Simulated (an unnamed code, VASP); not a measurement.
Two plane-wave programs on MgO2

```
Mg O
1.0
     1.56464    0.90335    3.58133
    -1.56464    0.90335    3.58133
     0.00000   -1.80669    3.58133
Mg O
1 2
Direct
  0.00000 0.00000 0.00000
  0.42879 0.42879 0.42879
  0.57121 0.57121 0.57121
```

Change from the starting cell: strain -0.025 along x and y, +0.025 along z, atoms carried along.

Alike in both runs: task single point; functional PBEsol; k mesh 12 × 12 × 12; occupations gaussian, width 0.05 eV; no spin polarisation.

|  | VASP | unnamed code |
| --- | --- | --- |
| version | VASP 6.6.1 | unnamed code |
| potentials or method | VASP PAW PBE potentials, release 64 (Mg_sv, O) | scalar-relativistic, plane waves, PAW |
| plane-wave cutoff (eV) | 840 | 420 |
| valence electrons in the cell | 22 | 22 |

|  | VASP | unnamed code | unnamed code less VASP |
| --- | --- | --- | --- |
| gap on the k mesh at the Fermi level (eV) | 1.63 | 1.65 | +0.022 |
| least direct gap on the mesh (eV) | 1.63 | 1.65 | +0.022 |
| pressure (GPa) | -3.6 | -3.9 | -0.30 |
| traceless stress, the component that is largest in VASP (GPa) | -13.52 | -14.05 | -0.531 |
| rms of the force components (eV/Å) | 0.498 | 0.536 | +0.0378 |

VASP's potentials were made for PBE, not for PBEsol. Atom by atom the forces differ by 0.038 eV/Å (rms over components). With one functional, cell and mesh, what is left measures potentials, basis and numerics.

Cost of the runs:

|  | VASP | unnamed code |
| --- | --- | --- |
| wall time | not given | 4.5 s |
| run on | 1 core | 1 thread |
| processor | Intel Xeon Platinum 8488C (Sapphire Rapids) | Intel Xeon Platinum 8259CL (Skylake/Cascade Lake) |
| launch command | `mpirun -np 1 vasp_std > vasp.out` | `dft run input.yaml --threads 1 --pin off --max-ram 2560MiB --backend cpu --events-out ev --progress --plain --runs-dir out` |

Each run was timed once on a shared host, so it is rough. A run may also have computed things that aren't shown. The unnamed code was a development build.
